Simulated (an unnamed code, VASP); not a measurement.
**Two plane-wave programs on Bi3S**

```xyz
4
Lattice="0.0000 5.0515 5.0515 5.0515 0.0000 5.0515 5.0515 5.0515 0.0000" Properties=species:S:1:pos:R:3 pbc="T T T"
Bi    0.0000    0.0000    0.0000
Bi    2.5257    2.5257    2.5257
Bi    7.5772    7.5772    7.5772
S     5.0515    5.0515    5.0515
```

Alike in both runs: task relaxation of cell and atoms; functional PBE; k mesh 4 × 4 × 4; occupations gaussian, width 0.1 eV; no spin polarisation.

```csv
,VASP,unnamed code
version,VASP 6.6.1,unnamed code
potentials or method,"VASP PAW PBE potentials, release 64 (Bi_d, S)","scalar-relativistic, plane waves, PAW"
plane-wave cutoff (eV),500,420
valence electrons in the cell,51,51
```

```csv
,VASP,unnamed code,unnamed code less VASP
"gap on the k mesh at the Fermi level, each at its own relaxed structure (eV)",none,none,-
relaxed volume (Å³/atom),27.40,27.41,+0.010
relaxed length of the cell vector where the two differ most in proportion (Å),5.372,5.372,+0.0007
```

A gap of «none» marks a metal or a gap that the smearing closes.

Spin-orbit coupling is off throughout. Noted on VASP's run: the volume moved by over 15 %.

Run times:

|  | VASP | unnamed code |
| --- | --- | --- |
| wall time | not given | 65 s |
| run on | 1 core | 1 thread |
| processor | Intel Xeon 8259CL | AMD EPYC (Zen 3) |
| launch command | `mpirun -np 1 vasp_std > vasp.out` | `dft run input.yaml --threads 1 --pin off --max-ram 2560MiB --backend cpu --events-out ev --progress --plain --runs-dir out` |

Each run was timed once on a shared host, so it is rough. The unnamed code's time covers its whole relaxation, of 9 steps. The unnamed code was a development build.
